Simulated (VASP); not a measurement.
# Ni (Pm-3m) in VASP: single point with PBE

Aim: the single point of Ni with PBE.

All numbers are computed with VASP 6.6.1; they aren't measurements. Logs are shortened: lines on timing, memory, paths and dates and some standing lists are left out, and cuts for length are marked.

## 1. The cell of the first run

It takes space group Pm-3m (No. 221, cubic). The conventional cell has a = 2.328 Å, b = 2.328 Å, c = 2.328 Å, α = 90.00°, β = 90.00°, γ = 90.00°. Ni (site symmetry m-3m) has 6 Ni at 2.33 Å within 3.1 Å.

This isn't the form of Ni at room conditions, which is fcc.

## 2. Single point, PBE, non-collinear spin, typed start, spin-orbit coupling

Input file INCAR:

```
SYSTEM = Ni
PREC = Accurate
ENCUT = 600
EDIFF = 1E-6
ISMEAR = -1
SIGMA = 0.05
LREAL = .False.
LASPH = .True.
NELM = 200
ALGO = Normal
ISIF = 2
LWAVE = .False.
LCHARG = .False.
LNONCOLLINEAR = .True.
MAGMOM = 0 0 0.575
LORBIT = 11
LSORBIT = .True.
GGA_COMPAT = .False.
LORBMOM = .True.
LMAXMIX = 4
GGA = PE
NBANDS = 21
```

Input file KPOINTS:

```
Automatic mesh
0
Gamma
  13 13 13
  0 0 0
```

Input file POSCAR:

```
Ni
1.0
    2.3283262107      0.0000000000      0.0000000000
    0.0000000000      2.3283262107      0.0000000000
    0.0000000000      0.0000000000      2.3283262107
Ni
1
Direct
    0.0000000000      0.0000000000      0.0000000000
```

Potentials or basis: VASP PAW PBE potentials, release 64 (Ni).

Run with:

```
> cat potpaw_PBE.64/Ni/POTCAR > POTCAR
> mpirun -np 1 vasp_ncl > vasp.out
```

OUTCAR:

```text
SYSTEM = Ni
   PREC = Accurate
   ENCUT = 600
   EDIFF = 1E-6
   ISMEAR = -1
   LREAL = .False.
   LASPH = .True.
   NELM = 200
   ISIF = 2
   LNONCOLLINEAR = .True.
   LORBIT = 11
   LSORBIT = .True.
   GGA = PE

 ion  position               nearest neighbor table
   1  0.000  0.000  0.000-

  LATTYP: Found a simple cubic cell.
 ALAT       =     2.3283262107

  Lattice vectors:

 A1 = (   2.3283262107,   0.0000000000,   0.0000000000)
 A2 = (   0.0000000000,   2.3283262107,   0.0000000000)
 A3 = (   0.0000000000,   0.0000000000,   2.3283262107)

Analysis of symmetry for initial positions (statically):
=====================================================================
 Subroutine PRICEL returns:
 Original cell was already a primitive cell.

 Routine SETGRP: Setting up the symmetry group for a
 simple cubic supercell.

 Subroutine GETGRP returns: Found 48 space group operations
 (whereof 48 operations were pure point group operations)
 out of a pool of 48 trial point group operations.

The static configuration has the point symmetry O_h .

Analysis of symmetry for dynamics (positions and initial velocities):
=====================================================================
 Subroutine PRICEL returns:
 Original cell was already a primitive cell.

 Routine SETGRP: Setting up the symmetry group for a
 simple cubic supercell.

 Subroutine GETGRP returns: Found 48 space group operations
 (whereof 48 operations were pure point group operations)
 out of a pool of 48 trial point group operations.

The dynamic configuration has the point symmetry O_h .

Analysis of structural, dynamic, and magnetic symmetry:
=====================================================================
 Subroutine PRICEL returns:
 Original cell was already a primitive cell.

 Routine SETGRP: Setting up the symmetry group for a
 simple cubic supercell.

 Subroutine GETGRP returns: Found  8 space group operations
 (whereof  8 operations were pure point group operations)
 out of a pool of 48 trial point group operations.

The overall configuration has the point symmetry C_4h.

 Subroutine INISYM returns: Found  8 space group operations
 (whereof  8 operations are pure point group operations),
 and found     1 'primitive' translations

----------------------------------------------------------------------------------------

[... 149 lines left out ...]

 k-point     1 :       0.0000    0.0000    0.0000
  band No.  band energies     occupation
      1      -0.5369      1.00000
      2      -0.5088      1.00000
      3       3.8378      1.00000
      4       3.8398      1.00000
      5       4.3146      1.00000
      6       4.3158      1.00000
[... 565 lines left out ...]
     20      32.3382      0.00000
     21      35.1559      0.00000

 [... further k-points ...]

------------------------ aborting loop because EDIFF is reached ----------------------------------------

  FORCE on cell =-STRESS in cart. coord.  units (eV):
  Direction    XX          YY          ZZ          XY          YZ          ZX
  --------------------------------------------------------------------------------------
  -------------------------------------------------------------------------------------
  Total        0.0111712      0.0111712      0.0106272      0.0000000      0.0000000      0.0000000
  in kB        1.4180139      1.4180139      1.3489623      0.0000046      0.0000000      0.0000000
  external PRESSURE =       1.3949967 kB  Pullay stress =       0.0000000 kB

 VOLUME and BASIS-vectors are now :
 -----------------------------------------------------------------------------
  energy-cutoff  :      600.00
  volume of cell :       12.62
      direct lattice vectors                 reciprocal lattice vectors
     2.328326211  0.000000000  0.000000000     0.429493082  0.000000000  0.000000000
     0.000000000  2.328326211  0.000000000     0.000000000  0.429493082  0.000000000
     0.000000000  0.000000000  2.328326211     0.000000000  0.000000000  0.429493082

 POSITION                                       TOTAL-FORCE (eV/Angst)
 -----------------------------------------------------------------------------------
      0.00000      0.00000      0.00000         0.000000      0.000000      0.000000
 -----------------------------------------------------------------------------------
    total drift:                                0.000000      0.000000      0.000000

  FREE ENERGIE OF THE ION-ELECTRON SYSTEM (eV)
  ---------------------------------------------------
  free  energy   TOTEN  =        -4.7952674021 eV

  energy  without entropy=       -4.7801517011  energy(sigma->0) =       -4.78770955

 orbital moment (x)

 # of ion     p       d       tot
 ----------------------------------------
  1         0.000   0.000   0.000
 ----------------------------------------
            0.000   0.000   0.000

 orbital moment (y)

 # of ion     p       d       tot
 ----------------------------------------
  1         0.000  -0.000  -0.000
 ----------------------------------------
            0.000  -0.000  -0.000

 orbital moment (z)

 # of ion     p       d       tot
 ----------------------------------------
  1         0.000   0.070   0.070
 ----------------------------------------
            0.000   0.070   0.070

 Spin-Orbit-Coupling matrix elements

 Ion:    1  E_soc:     -0.0205889
 l=   1
     0.0000000    -0.0003458    -0.0003452
    -0.0003458     0.0000000    -0.0003458
    -0.0003452    -0.0003458     0.0000000
 l=   2
     0.0000000    -0.0009891     0.0000000    -0.0009891    -0.0020666
    -0.0009891     0.0000000    -0.0014515    -0.0013286    -0.0004905
     0.0000000    -0.0014515     0.0000000    -0.0014515     0.0000000
    -0.0009891    -0.0013286    -0.0014515     0.0000000    -0.0004905
    -0.0020666    -0.0004905     0.0000000    -0.0004905     0.0000000
 l=   3
     0.0000000     0.0000000     0.0000000     0.0000000     0.0000000     0.0000000     0.0000000
     0.0000000     0.0000000     0.0000000     0.0000000     0.0000000     0.0000000     0.0000000
     0.0000000     0.0000000     0.0000000     0.0000000     0.0000000     0.0000000     0.0000000
     0.0000000     0.0000000     0.0000000     0.0000000     0.0000000     0.0000000     0.0000000
     0.0000000     0.0000000     0.0000000     0.0000000     0.0000000     0.0000000     0.0000000
     0.0000000     0.0000000     0.0000000     0.0000000     0.0000000     0.0000000     0.0000000
     0.0000000     0.0000000     0.0000000     0.0000000     0.0000000     0.0000000     0.0000000

 total charge

# of ion       s       p       d       tot
------------------------------------------
    1        0.508   0.387   8.350   9.246

 magnetization (x)

# of ion       s       p       d       tot
------------------------------------------
    1        0.000   0.000   0.000   0.000

 magnetization (y)

# of ion       s       p       d       tot
------------------------------------------
    1       -0.000  -0.000   0.000   0.000

 magnetization (z)

# of ion       s       p       d       tot
------------------------------------------
    1       -0.001  -0.002   0.586   0.584
```

Wall time 4.9 min (1 thread of Intel Xeon (Emerald Rapids), shared host); peak memory 0.27 GiB.

Results:

- Free energy: -4.7953 eV
- Pressure: 0.1 GPa
- Net moment: 0.58 μB per cell
- Valence electrons inside the program's atomic spheres: Ni 9.25

Moments on the atoms (μB; x, y, z):
```
Ni  0.00 0.00 0.58
```
